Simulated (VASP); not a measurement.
# CaS (Fm-3m) in VASP: a series of runs

CaS is run at these levels: LDA; tasks: single point, relaxation of cell and atoms.

Everything below comes from runs of VASP 6.6.1. Logs are shortened: lines on timing, memory, paths and dates and some standing lists are left out, and cuts for length are marked.

## (1) The cell of the first run

Symmetry: Fm-3m, No. 225, cubic system. The conventional cell has a = 5.705 Å, b = 5.705 Å, c = 5.705 Å, α = 90.00°, β = 90.00°, γ = 90.00°. Ca (site symmetry m-3m) has 6 S at 2.85 Å within 3.8 Å. S (site symmetry m-3m) has 6 Ca at 2.85 Å within 3.8 Å.

## (2) Single point, LDA

INCAR

```
PREC = Accurate
ENCUT = 500
EDIFF = 1E-6
ISMEAR = 0
SIGMA = 0.1
LREAL = False
LASPH = True
NELM = 120
ALGO = Normal
ISIF = 2
LWAVE = False
LCHARG = False
NBANDS = 15
GGA_COMPAT = False
```

KPOINTS

```
Automatic mesh
0
Gamma
  6 6 6
```

POSCAR

```
CaS
1.0
    0.0000000000      2.8523742900      2.8523742900
    2.8523742900      0.0000000000      2.8523742900
    2.8523742900      2.8523742900      0.0000000000
Ca S
1 1
Direct
    0.0000000000      0.0000000000      0.0000000000
    0.5000000000      0.5000000000      0.5000000000
```

Potentials or basis: VASP PAW LDA potentials, release 64 (Ca_sv, S).

Launch:

```bash
cat potpaw_LDA.64/Ca_sv/POTCAR potpaw_LDA.64/S/POTCAR > POTCAR
mpirun -np 1 vasp_std > vasp.out
```

OUTCAR:

```text
PREC = Accurate
   ENCUT = 500
   EDIFF = 1E-6
   ISMEAR = 0
   LREAL = False
   LASPH = True
   NELM = 120
   ISIF = 2

 ion  position               nearest neighbor table
   1  0.000  0.000  0.000-   2 2.85   2 2.85   2 2.85   2 2.85   2 2.85   2 2.85
   2  0.500  0.500  0.500-   1 2.85   1 2.85   1 2.85   1 2.85   1 2.85   1 2.85

  LATTYP: Found a face centered cubic cell.
 ALAT       =     5.7047485800

  Lattice vectors:

 A1 = (   0.0000000000,   2.8523742900,   2.8523742900)
 A2 = (   2.8523742900,   0.0000000000,   2.8523742900)
 A3 = (   2.8523742900,   2.8523742900,   0.0000000000)

Analysis of symmetry for initial positions (statically):
=====================================================================
 Subroutine PRICEL returns:
 Original cell was already a primitive cell.

 Routine SETGRP: Setting up the symmetry group for a
 face centered cubic supercell.

 Subroutine GETGRP returns: Found 48 space group operations
 (whereof 48 operations were pure point group operations)
 out of a pool of 48 trial point group operations.

The static configuration has the point symmetry O_h .

Analysis of symmetry for dynamics (positions and initial velocities):
=====================================================================
 Subroutine PRICEL returns:
 Original cell was already a primitive cell.

 Routine SETGRP: Setting up the symmetry group for a
 face centered cubic supercell.

 Subroutine GETGRP returns: Found 48 space group operations
 (whereof 48 operations were pure point group operations)
 out of a pool of 48 trial point group operations.

The dynamic configuration has the point symmetry O_h .

 Subroutine INISYM returns: Found 48 space group operations
 (whereof 48 operations are pure point group operations),
 and found     1 'primitive' translations

----------------------------------------------------------------------------------------

                                     Primitive cell

  volume of cell :      46.4141

  direct lattice vectors                    reciprocal lattice vectors
     0.000000000  2.852374290  2.852374290    -0.175292563  0.175292563  0.175292563
     2.852374290  0.000000000  2.852374290     0.175292563 -0.175292563  0.175292563
     2.852374290  2.852374290  0.000000000     0.175292563  0.175292563 -0.175292563

  length of vectors
     4.033866406  4.033866406  4.033866406     0.303615625  0.303615625  0.303615625

  position of ions in fractional coordinates (direct lattice)
     0.000000000  0.000000000  0.000000000
[... 79 lines left out ...]
   PSTRESS=    0.0 pullay stress
   NELECT =      16.0000    total number of electrons
   NUPDOWN=      -1.0000    fix difference up-down
   EMIN   =  10.00;   EMAX   =-10.00  energy-range for DOS
   EFERMI =   0.00;   METHOD = LEGACY
   ISMEAR =     0;   SIGMA  =   0.10  broadening in eV -4-tet -1-fermi 0-gaus
   EFERMI_NEDOS =   21; number of points for ismear=-14 and -15
   IALGO  =     38    algorithm
   IMIX   =      4    mixing-type and parameters
     AMIX     =   0.40;   BMIX     =  1.00
     AMIX_MAG =   1.60;   BMIX_MAG =  1.00
  volume/ion in A,a.u.               =      23.21       156.61
  Fermi-wavevector in a.u.,A,eV,Ry     =   1.147885  2.169188 17.927575  1.317640
  Thomas-Fermi vector in A             =   2.284563
   LORBIT       =      0    0 simple, 1 ext, 2 COOP (PROOUT), +10 PAW based schemes
   GGA     = CA    functional components
   LHFCALC =     F    Hartree Fock is set to
   AEXX    =    0.0000 exact exchange contribution
   IVDW    =     0    specifies the selected vdW correction
   LEPSILON=     F    determine dielectric tensor
   LRPA    =     F    only Hartree local field effects (RPA)
 non-spin polarized calculation
 Gauss-broadening in eV      SIGMA  =   0.10
  energy-cutoff  :      500.00
  volume of cell :       46.41
 maximum number of plane-waves:      1243
 NGX is ok and might be reduce to    30

 number of electron      16.0000004 magnetization

 Free energy of the ion-electron system (eV)
  ---------------------------------------------------
  ext. energy  EPLUGINS =         0.00000000
  ---------------------------------------------------
  free energy    TOTEN  =       -11.39030145 eV

  energy without entropy =      -11.39030145  energy(sigma->0) =      -11.39030145

 E-fermi :   3.0298     XC(G=0):  -9.6751

 val. band max:        2.5227666396   @ k =   0.0000   0.0000   0.0000
 cond. band min:       4.6751634753   @ k =   0.5000   0.5000   0.0000
 fundamental gap:      2.1523968357
 Fermi energy:         3.0298050083

 k-point     1 :       0.0000    0.0000    0.0000
  band No.  band energies     occupation
      1     -36.2338      2.00000
      2     -17.5110      2.00000
      3     -17.5110      2.00000
      4     -17.5110      2.00000
      5      -8.7527      2.00000
      6       2.5228      2.00000
      7       2.5228      2.00000
      8       2.5228      2.00000
      9       6.3734      0.00000
     10       6.4859      0.00000
     11       6.4859      0.00000
     12       6.4859      0.00000
     13       7.1222      0.00000
     14       7.1222      0.00000
[... 257 lines left out ...]
      2     -17.6199      2.00000
      3     -17.5812      2.00000
      4     -17.5696      2.00000
      5      -8.0295      2.00000
      6       0.4301      2.00000
      7       1.0880      2.00000
      8       1.1087      2.00000
      9       6.0073      0.00000
     10       8.2365      0.00000
     11       8.2392      0.00000
     12       8.8804      0.00000
     13       9.1300      0.00000
     14      10.1421      0.00000
     15      12.3243      0.00000

------------------------ aborting loop because EDIFF is reached ----------------------------------------

  FORCE on cell =-STRESS in cart. coord.  units (eV):
  Direction    XX          YY          ZZ          XY          YZ          ZX
  --------------------------------------------------------------------------------------
  -------------------------------------------------------------------------------------
  Total       -1.1997260     -1.1997260     -1.1997260     -0.0000000      0.0000000      0.0000000
  in kB      -41.4136132    -41.4136132    -41.4136132     -0.0000000      0.0000000      0.0000000
  external PRESSURE =     -41.4136132 kB  Pullay stress =       0.0000000 kB

 VOLUME and BASIS-vectors are now :
 -----------------------------------------------------------------------------
  energy-cutoff  :      500.00
  volume of cell :       46.41
      direct lattice vectors                 reciprocal lattice vectors
     0.000000000  2.852374290  2.852374290    -0.175292563  0.175292563  0.175292563
     2.852374290  0.000000000  2.852374290     0.175292563 -0.175292563  0.175292563
     2.852374290  2.852374290  0.000000000     0.175292563  0.175292563 -0.175292563

 POSITION                                       TOTAL-FORCE (eV/Angst)
 -----------------------------------------------------------------------------------
      0.00000      0.00000      0.00000        -0.000000      0.000000     -0.000000
      2.85237      2.85237      2.85237         0.000000      0.000000      0.000000
 -----------------------------------------------------------------------------------
    total drift:                               -0.000000      0.000000      0.000000

  FREE ENERGIE OF THE ION-ELECTRON SYSTEM (eV)
  ---------------------------------------------------
  free  energy   TOTEN  =       -11.3903014489 eV

  energy  without entropy=      -11.3903014489  energy(sigma->0) =      -11.39030145
```

stdout:

```text
POSCAR found type information on POSCAR CaS
 POSCAR found :  2 types and       2 ions
 scaLAPACK will be used
 LDA part: xc-table for (Slater(with rela. corr.)+CA(PZ))
 , standard interpolation
 POSCAR, INCAR and KPOINTS ok, starting setup
 FFT: planning ... GRIDC
 FFT: planning ... GRID_SOFT
 FFT: planning ... GRID
 WAVECAR not read
 entering main loop
```

Wall time 15 s (1 thread of Intel Xeon Platinum 8259CL at 2.50GHz (Skylake/Cascade Lake), shared host); peak memory 0.14 GiB.

Results:

```
Free energy            : -11.3903 eV
Pressure               : -4.1 GPa
Band gap on the k mesh : 2.15 eV (least direct gap 2.97 eV)
```

Levels at points of the mesh, in eV from the valence-band top:
```tsv
k point	band 5	band 6	band 7	band 8	band 9	band 10	band 11	band 12
(0.00, 0.00, 0.00)	-11.28	0.00	0.00	0.00	3.85	3.96	3.96	3.96
(0.50, 0.00, 0.00)	-10.45	-3.16	-1.19	-1.19	5.01	5.87	6.00	6.00
(0.50, 0.50, 0.00)	-10.64	-2.31	-0.82	-0.82	2.15	5.45	5.74	6.60
```

Caveat: the cell stands under tension.

## (3) Single point, LDA

This run uses another cell than the first one, of 21.53 Å³/atom.

INCAR

```
PREC = Accurate
ENCUT = 500
EDIFF = 1E-6
ISMEAR = 0
SIGMA = 0.02
LREAL = False
LASPH = True
NELM = 120
ALGO = Normal
ISIF = 2
LWAVE = False
LCHARG = True
LELF = True
LVHAR = True
NBANDS = 15
GGA_COMPAT = False
```

KPOINTS

```
regular mesh
0
Gamma
  8 8 8
```

POSCAR

```
CaS
1.0
    0.0000000000      2.7820362447      2.7820362447
    2.7820362447      0.0000000000      2.7820362447
    2.7820362447      2.7820362447      0.0000000000
Ca S
1 1
Direct
    0.0000000000      0.0000000000      0.0000000000
    0.5000000000      0.5000000000      0.5000000000
```

Potentials or basis: VASP PAW LDA potentials, release 64 (Ca_sv, S).

Launch:

```bash
cat potpaw_LDA.64/Ca_sv/POTCAR potpaw_LDA.64/S/POTCAR > POTCAR
mpirun -np 1 vasp_std > vasp.out
```

Wall time 27 s (1 thread of Intel Xeon Platinum 8259CL at 2.50GHz (Skylake/Cascade Lake), shared host); peak memory 0.15 GiB.

Results (log left out):

- Free energy: -11.4333 eV
- Pressure: 0.3 GPa
- Band gap on the k mesh: 1.96 eV (least direct gap 2.83 eV)

Levels at points of the mesh, in eV from the valence-band top:
| k point | band 4 | band 5 | band 6 | band 7 | band 8 | band 9 | band 10 | band 11 | band 12 | band 13 |
| --- | --- | --- | --- | --- | --- | --- | --- | --- | --- | --- |
| (0.00, 0.00, 0.00) | -19.80 | -11.53 | 0.00 | 0.00 | 0.00 | 3.93 | 3.93 | 3.93 | 4.34 | 4.64 |
| (0.50, 0.00, 0.00) | -19.82 | -10.53 | -3.43 | -1.35 | -1.35 | 5.16 | 6.11 | 6.23 | 6.23 | 8.50 |
| (0.50, 0.50, 0.00) | -19.87 | -10.82 | -2.46 | -0.87 | -0.87 | 1.96 | 5.59 | 6.12 | 6.89 | 6.89 |

A k mesh can miss the band edges.

## (4) Single point, LDA

This run uses another cell than the first one, of 21.53 Å³/atom.

INCAR

```
SYSTEM = CaS
PREC     = Accurate       ! precision mode
ENCUT    = 500            ! plane-wave cutoff, eV
EDIFF    = 1E-6           ! SCF threshold, eV
ISMEAR   = 0              ! smearing method
SIGMA    = 0.02           ! smearing width, eV
LREAL    = .FALSE.        ! projectors in reciprocal space
LASPH    = .TRUE.         ! aspherical terms in the spheres
NELM     = 120            ! most SCF steps
ALGO     = Normal         ! electronic algorithm
ISIF     = 2              ! what is computed and relaxed
LWAVE    = .FALSE.        ! write WAVECAR
LCHARG   = .FALSE.        ! write CHGCAR
GGA      = CA             ! functional
NBANDS   = 15             ! bands
GGA_COMPAT= .FALSE.
```

KPOINTS

```
Automatic mesh
0
G
  8 8 8
  0 0 0
```

POSCAR is that of step 3.

Launch:

```bash
cat potpaw_LDA.64/Ca_sv/POTCAR potpaw_LDA.64/S/POTCAR > POTCAR
mpirun -np 1 vasp_std > vasp.out
```

Run time: 26 s. Hardware: 1 thread of Intel Xeon Platinum 8259CL at 2.50GHz (Skylake/Cascade Lake), shared host; peak memory 0.15 GiB.

It converged, with:

- Free energy: -11.4333 eV
- Pressure: 0.3 GPa
- Band gap on the k mesh: 1.96 eV (least direct gap 2.83 eV)

Levels at points of the mesh, in eV from the valence-band top:
```
           k point  band 6  band 7  band 8  band 9  band 10  band 11
(0.00, 0.00, 0.00)    0.00    0.00    0.00    3.93     3.93     3.93
(0.50, 0.00, 0.00)   -3.43   -1.35   -1.35    5.16     6.11     6.23
(0.50, 0.50, 0.00)   -2.46   -0.87   -0.87    1.96     5.59     6.12
```

A k mesh can miss the band edges.

## (5) Relaxation of cell and atoms, LDA

INCAR

```
PREC = Accurate
ENCUT = 500
EDIFF = 1E-7
ISMEAR = 0
SIGMA = 0.02
LREAL = False
LASPH = True
NELM = 120
ALGO = Normal
ISIF = 3
LWAVE = False
LCHARG = False
GGA = CA
IBRION = 2
NSW = 100
EDIFFG = -0.002
GGA_COMPAT = False
NELMIN = 4
```

KPOINTS

```
regular mesh
0
Gamma
  8 8 8
```

POSCAR

```
CaS
1.0
    0.0000000000      2.8523742900      2.8523742900
    2.8523742900      0.0000000000      2.8523742900
    2.8523742900      2.8523742900      0.0000000000
Ca S
1 1
Direct
    0.0000000000      0.0000000000      0.0000000000
    0.5000000000      0.5000000000      0.5000000000
```

Launch:

```bash
cat potpaw_LDA.64/Ca_sv/POTCAR potpaw_LDA.64/S/POTCAR > POTCAR
mpirun -np 1 vasp_std > vasp.out
```

Wall time 44 s (1 thread of Intel Xeon Platinum 8259CL at 2.50GHz (Skylake/Cascade Lake), shared host); peak memory 0.16 GiB.

It converged, with:

```
Free energy                           : -11.4347 eV
Relaxed volume                        : 21.61 Å³/atom
Relaxed cell                          : a = 3.939 Å, b = 3.939 Å, c = 3.939 Å, α = 60.00°, β = 60.00°, γ = 60.00°
Space group after relaxing (to 0.1 Å) : Fm-3m (No. 225)
Energy gained by relaxing             : 21.9 meV/atom
Ionic steps                           : 3
Pressure after relaxing               : 0.0 GPa
Band gap on the k mesh                : 1.97 eV (least direct gap 2.84 eV)
```

Step by step:
```
step  energy change (eV)  largest force (eV/Å)  pressure (GPa)  volume (Å³)
   1              0.0000                0.0000           -4.15        46.41
   2             -0.0410                0.0000            1.22        42.49
   3             -0.0438                0.0000            0.01        43.23
```

Final structure:
```xyz
2
Lattice="0.0000 2.7856 2.7856 2.7856 0.0000 2.7856 2.7856 2.7856 0.0000" Properties=species:S:1:pos:R:3 pbc="T T T"
Ca    0.0000    0.0000    0.0000
S     2.7856    2.7856    2.7856
```

Levels at points of the mesh, in eV from the valence-band top:
```tsv
k point	band 5	band 6	band 7	band 8	band 9	band 10	band 11	band 12
(0.00, 0.00, 0.00)	-11.52	0.00	0.00	0.00	3.94	3.94	3.94	4.31
(0.50, 0.00, 0.00)	-10.52	-3.42	-1.34	-1.34	5.15	6.10	6.21	6.21
(0.50, 0.50, 0.00)	-10.81	-2.45	-0.87	-0.87	1.97	5.58	6.10	6.88
```

A k mesh can miss the band edges.

## (6) Summary

| task | cell | k mesh | smearing | gap on the mesh (eV) | pressure (GPa) |
| --- | --- | --- | --- | --- | --- |
| single point | a = 4.034 Å, angles 60.0°, 2 atoms | 6 × 6 × 6 | gaussian 0.1 eV | 2.15 | -4.1 |
| single point | a = 3.934 Å, angles 60.0°, 2 atoms | 8 × 8 × 8 | gaussian 0.02 eV | 1.96 | 0.3 |
| relaxation of cell and atoms | relaxed from a = 4.034 Å, angles 60.0°, 2 atoms | 8 × 8 × 8 | gaussian 0.02 eV | 1.97 | 0.0 |

Alike in all rows: level LDA; potentials or basis VASP PAW LDA potentials, release 64 (Ca_sv, S); no spin polarisation; cutoff (eV) 500.

Caveats: the cell stands under tension (at least some runs).

Absolute energies hang on the potentials; compare differences alone.
